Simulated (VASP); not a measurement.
# K (Fm-3m) in VASP: relaxation of cell and atoms with LDA

Aim: the relaxation of cell and atoms of K with LDA.

Everything below comes from runs of VASP 6.6.1. Logs are shortened: lines on timing, memory, paths and dates and some standing lists are left out, and cuts for length are marked.

## 1. The cell of the first run

It takes space group Fm-3m (No. 225, cubic). The conventional cell has a = 6.361 Å, b = 6.361 Å, c = 6.361 Å, α = 90.00°, β = 90.00°, γ = 90.00°. K (site symmetry m-3m) has 12 K at 4.50 Å within 5.9 Å.

This isn't the form of K at room conditions, which is bcc.

## 2. Relaxation of cell and atoms, LDA

Input file INCAR:

```
PREC     = Accurate       # precision mode
ENCUT    = 600            # plane-wave cutoff, eV
EDIFF    = 1E-6           # SCF threshold, eV
ISMEAR   = -1             # smearing method
SIGMA    = 0.08           # smearing width, eV
LREAL    = False          # projectors in reciprocal space
LASPH    = True           # aspherical terms in the spheres
NELM     = 80             # most SCF steps
ALGO     = Normal         # electronic algorithm
ISIF     = 3              # what is computed and relaxed
LWAVE    = False          # write WAVECAR
LCHARG   = False          # write CHGCAR
IBRION   = 2              # ionic algorithm
NSW      = 60             # ionic steps
EDIFFG   = -0.005         # ionic threshold
```

Input file KPOINTS:

```
Automatic mesh
0
Gamma
  12 12 12
```

Input file POSCAR:

```
K
1.0
    0.0000000000      3.1802824005      3.1802824005
    3.1802824005      0.0000000000      3.1802824005
    3.1802824005      3.1802824005      0.0000000000
K
1
Direct
    0.0000000000      0.0000000000      0.0000000000
```

Potentials or basis: VASP PAW LDA potentials, release 64 (K_sv).

Started as:

```
> cat potpaw_LDA.64/K_sv/POTCAR > POTCAR
> mpirun -np 1 vasp_std > vasp.out
```

OUTCAR:

```text
PREC = Accurate
   ENCUT = 600
   EDIFF = 1E-6
   ISMEAR = -1
   LREAL = False
   LASPH = True
   NELM = 80
   ISIF = 3
   IBRION = 2
   NSW = 60
   EDIFFG = -0.005

 ion  position               nearest neighbor table
   1  0.000  0.000  0.000-

  LATTYP: Found a face centered cubic cell.
 ALAT       =     6.3605648010

  Lattice vectors:

 A1 = (   0.0000000000,   3.1802824005,   3.1802824005)
 A2 = (   3.1802824005,   0.0000000000,   3.1802824005)
 A3 = (   3.1802824005,   3.1802824005,   0.0000000000)

Analysis of symmetry for initial positions (statically):
=====================================================================
 Subroutine PRICEL returns:
 Original cell was already a primitive cell.

 Routine SETGRP: Setting up the symmetry group for a
 face centered cubic supercell.

 Subroutine GETGRP returns: Found 48 space group operations
 (whereof 48 operations were pure point group operations)
 out of a pool of 48 trial point group operations.

The static configuration has the point symmetry O_h .

Analysis of symmetry for dynamics (positions and initial velocities):
=====================================================================
 Subroutine PRICEL returns:
 Original cell was already a primitive cell.

 Routine SETGRP: Setting up the symmetry group for a
 face centered cubic supercell.

 Subroutine GETGRP returns: Found 48 space group operations
 (whereof 48 operations were pure point group operations)
 out of a pool of 48 trial point group operations.

The dynamic configuration has the point symmetry O_h .

 Subroutine INISYM returns: Found 48 space group operations
 (whereof 48 operations are pure point group operations),
 and found     1 'primitive' translations

----------------------------------------------------------------------------------------

                                     Primitive cell

  volume of cell :      64.3320

  direct lattice vectors                    reciprocal lattice vectors
     0.000000000  3.180282400  3.180282400    -0.157218743  0.157218743  0.157218743
     3.180282400  0.000000000  3.180282400     0.157218743 -0.157218743  0.157218743
     3.180282400  3.180282400  0.000000000     0.157218743  0.157218743 -0.157218743

  length of vectors
     4.497598503  4.497598503  4.497598503     0.272310850  0.272310850  0.272310850

  position of ions in fractional coordinates (direct lattice)
     0.000000000  0.000000000  0.000000000

  ion indices of the primitive-cell ions
   primitive index   ion index
                 1           1

----------------------------------------------------------------------------------------

 KPOINTS: Automatic mesh

Automatic generation of k-mesh.
 Grid dimensions read from file:
 generate k-points for:   12   12   12

 Generating k-lattice:

  Cartesian coordinates                     Fractional coordinates (reciprocal lattice)
    -0.013101562  0.013101562  0.013101562     0.083333333  0.000000000  0.000000000
     0.013101562 -0.013101562  0.013101562     0.000000000  0.083333333  0.000000000
     0.013101562  0.013101562 -0.013101562     0.000000000  0.000000000  0.083333333

  Length of vectors
     0.022692571  0.022692571  0.022692571

  Shift w.r.t. Gamma in fractional coordinates (k-lattice)
     0.000000000  0.000000000  0.000000000

 Subroutine IBZKPT returns following result:
 ===========================================

 Found     72 irreducible k-points:

 Following reciprocal coordinates:
            Coordinates               Weight
  0.000000  0.000000  0.000000      1.000000
  0.083333  0.000000  0.000000      8.000000
  0.166667  0.000000  0.000000      8.000000
  0.250000  0.000000  0.000000      8.000000
  0.333333  0.000000  0.000000      8.000000
  0.416667  0.000000  0.000000      8.000000
[... 16 lines left out ...]
  0.500000  0.166667  0.000000     24.000000
 -0.416667  0.166667  0.000000     24.000000
 [... further k-points ...]
   k-points           NKPTS =     72   k-points in BZ     NKDIM =     72   number of bands    NBANDS=      8
   number of dos      NEDOS =    301   number of ions     NIONS =      1
   total plane-waves  NPLWV =  46656
   dimension x,y,z NGX =    36 NGY =   36 NGZ =   36
   dimension x,y,z NGXF=    72 NGYF=   72 NGZF=   72
   ions per type =               1
   NGX,Y,Z   is equivalent  to a cutoff of  13.31, 13.31, 13.31 a.u.
   NGXF,Y,Z  is equivalent  to a cutoff of  26.61, 26.61, 26.61 a.u.
 SYSTEM =  unknown system
   PREC   = accura    normal or accurate (medium, high low for compatibility)
   ISTART =      0    job   : 0-new  1-cont  2-samecut
   ICHARG =      2    charge: 1-file 2-atom 10-const
   ISPIN  =      1    spin polarized calculation?
   LNONCOLLINEAR =      F non collinear calculations
   LSORBIT =      F    spin-orbit coupling
   LASPH  =      T    aspherical Exc in radial PAW
   ENCUT  =  600.0 eV  44.10 Ry    6.64 a.u.   8.98  8.98  8.98*2*pi/ulx,y,z
   NELM   =     80;   NELMIN=  2; NELMDL= -5     # of ELM steps
   EDIFF  = 0.1E-05   stopping-criterion for ELM
   LREAL  =      F    real-space projection
   EDIFFG = -.5E-02   stopping-criterion for IOM
   NSW    =     60    number of steps for IOM
   IBRION =      2    ionic relax: 0-MD 1-quasi-New 2-CG
   NFREE  =      1    steps in history (QN), initial steepest desc. (CG)
   ISIF   =      3    stress and relaxation
   ISYM   =      2    0-nonsym 1-usesym 2-fastsym
   POTIM  = 0.5000    time-step for ionic-motion
   TEBEG  =    0.0;   TEEND  =   0.0 temperature during run
   PSTRESS=    0.0 pullay stress
   NELECT =       9.0000    total number of electrons
   NUPDOWN=      -1.0000    fix difference up-down
   EMIN   =  10.00;   EMAX   =-10.00  energy-range for DOS
   EFERMI =   0.00;   METHOD = LEGACY
   ISMEAR =    -1;   SIGMA  =   0.08  broadening in eV -4-tet -1-fermi 0-gaus
   EFERMI_NEDOS =   21; number of points for ismear=-14 and -15
   IALGO  =     38    algorithm
   IMIX   =      4    mixing-type and parameters
     AMIX     =   0.40;   BMIX     =  1.00
     AMIX_MAG =   1.60;   BMIX_MAG =  1.00
  volume/ion in A,a.u.               =      64.33       434.13
  Fermi-wavevector in a.u.,A,eV,Ry     =   0.849859  1.606000  9.826938  0.722260
  Thomas-Fermi vector in A             =   1.965745
   LORBIT       =      0    0 simple, 1 ext, 2 COOP (PROOUT), +10 PAW based schemes
   GGA     = CA    functional components
   LHFCALC =     F    Hartree Fock is set to
   AEXX    =    0.0000 exact exchange contribution
   IVDW    =     0    specifies the selected vdW correction
   LEPSILON=     F    determine dielectric tensor
   LRPA    =     F    only Hartree local field effects (RPA)
 conjugate gradient relaxation of ions
 non-spin polarized calculation
  energy-cutoff  :      600.00
  volume of cell :       64.33
 maximum number of plane-waves:      2180
   NGX = 17   NGY = 17   NGZ = 17

 number of electron       8.9999999 magnetization

 Free energy of the ion-electron system (eV)
  ---------------------------------------------------
  ext. energy  EPLUGINS =         0.00000000
  ---------------------------------------------------
  free energy    TOTEN  =        -1.17364936 eV

  energy without entropy =       -1.15869366  energy(sigma->0) =       -1.16617151

 E-fermi :  -0.0123     XC(G=0):  -6.2244

 val. band max:       -0.0162700175   @ k =  -0.4167   0.0833   0.0000
 cond. band min:       0.0775942747   @ k =   0.5000   0.3333   0.0833
 fundamental gap:      0.0938642922
 Fermi energy:        -0.0122629383

 k-point     1 :       0.0000    0.0000    0.0000
  band No.  band energies     occupation
      1     -31.7440      2.00000
      2     -15.4128      2.00000
      3     -15.4128      2.00000
      4     -15.4128      2.00000
      5      -2.3688      2.00000
      6       4.2018      0.00000
      7       4.2018      0.00000
      8       4.2018      0.00000

 k-point     2 :       0.0833    0.0000    0.0000
  band No.  band energies     occupation
      1     -31.7435      2.00000
      2     -15.4204      2.00000
      3     -15.4138      2.00000
      4     -15.4138      2.00000
      5      -2.2769      2.00000
      6       3.9799      0.00000
      7       4.2402      0.00000
      8       4.2402      0.00000

 k-point     3 :       0.1667    0.0000    0.0000
  band No.  band energies     occupation
      1     -31.7421      2.00000
      2     -15.4411      2.00000
      3     -15.4166      2.00000
      4     -15.4166      2.00000
      5      -2.0064      2.00000
      6       3.4482      0.00000
      7       4.3088      0.00000
      8       4.3088      0.00000

 k-point     4 :       0.2500    0.0000    0.0000
  band No.  band energies     occupation
      1     -31.7402      2.00000
      2     -15.4692      2.00000
      3     -15.4204      2.00000
      4     -15.4204      2.00000
      5      -1.5721      2.00000
      6       2.7774      0.00000
      7       4.2821      0.00000
      8       4.2821      0.00000

 k-point     5 :       0.3333    0.0000    0.0000
  band No.  band energies     occupation
      1     -31.7383      2.00000
      2     -15.4969      2.00000
      3     -15.4241      2.00000
      4     -15.4241      2.00000
      5      -0.9987      1.99999
      6       2.0400      0.00000
      7       4.1527      0.00000
      8       4.1527      0.00000
[... 177 lines left out ...]
 k-point    22 :       0.4167    0.1667    0.0000
  band No.  band energies     occupation
      1     -31.7367      2.00000
      2     -15.5009      2.00000
      3     -15.4383      2.00000
      4     -15.4341      2.00000
      5      -0.5003      1.99552
      6       1.9130      0.00000
      7       3.4091      0.00000
      8       4.2817      0.00000

 k-point    23 :       0.5000    0.1667    0.0000
  band No.  band energies     occupation
      1     -31.7358      2.00000
      2     -15.5128      2.00000
      3     -15.4442      2.00000
      4     -15.4342      2.00000
      5       0.1891      0.14935
      6       1.1923      0.00000
      7       3.2804      0.00000
      8       4.2090      0.00000

 k-point    24 :      -0.4167    0.1667    0.0000
  band No.  band energies     occupation
      1     -31.7356      2.00000
      2     -15.5137      2.00000
      3     -15.4478      2.00000
      4     -15.4319      2.00000
      5       0.4244      0.00849
      6       0.9616      0.00001
      7       3.2094      0.00000
      8       4.1992      0.00000

 [... further k-points ...]

------------------------ aborting loop because EDIFF is reached ----------------------------------------

  FORCE on cell =-STRESS in cart. coord.  units (eV):
  Direction    XX          YY          ZZ          XY          YZ          ZX
  --------------------------------------------------------------------------------------
  -------------------------------------------------------------------------------------
  Total       -0.0009731     -0.0009731     -0.0009731      0.0000000     -0.0000000      0.0000000
  in kB       -0.0242344     -0.0242344     -0.0242344      0.0000000     -0.0000000      0.0000000
  external PRESSURE =      -0.0242344 kB  Pullay stress =       0.0000000 kB

 VOLUME and BASIS-vectors are now :
 -----------------------------------------------------------------------------
  energy-cutoff  :      600.00
  volume of cell :       64.33
      direct lattice vectors                 reciprocal lattice vectors
     0.000000000  3.180282400  3.180282400    -0.157218743  0.157218743  0.157218743
     3.180282400  0.000000000  3.180282400     0.157218743 -0.157218743  0.157218743
     3.180282400  3.180282400  0.000000000     0.157218743  0.157218743 -0.157218743

 POSITION                                       TOTAL-FORCE (eV/Angst)
 -----------------------------------------------------------------------------------
      0.00000      0.00000      0.00000        -0.000000     -0.000000     -0.000000
 -----------------------------------------------------------------------------------
    total drift:                               -0.000000      0.000000      0.000000

  FREE ENERGIE OF THE ION-ELECTRON SYSTEM (eV)
  ---------------------------------------------------
  free  energy   TOTEN  =        -1.1736493636 eV

  energy  without entropy=       -1.1586936638  energy(sigma->0) =       -1.16617151

 reached required accuracy - stopping structural energy minimisation
```

Run time: 23 s. Hardware: 1 thread of Intel Xeon Platinum 8275CL at 3.00GHz (Skylake/Cascade Lake), shared host; peak memory 0.19 GiB.

What came out:

```
Free energy             : -1.1736 eV
Pressure after relaxing : 0.0 GPa
Band gap on the k mesh  : zero (an odd number of electrons rules out a gap without spin polarisation)
```

Final structure:
```
CELL_PARAMETERS angstrom
0.00000 3.18028 3.18028
3.18028 0.00000 3.18028
3.18028 3.18028 0.00000
ATOMIC_POSITIONS crystal
K 0.00000 0.00000 0.00000
```

The gap in the log of VASP goes by the Fermi energy; the results here count the filled bands.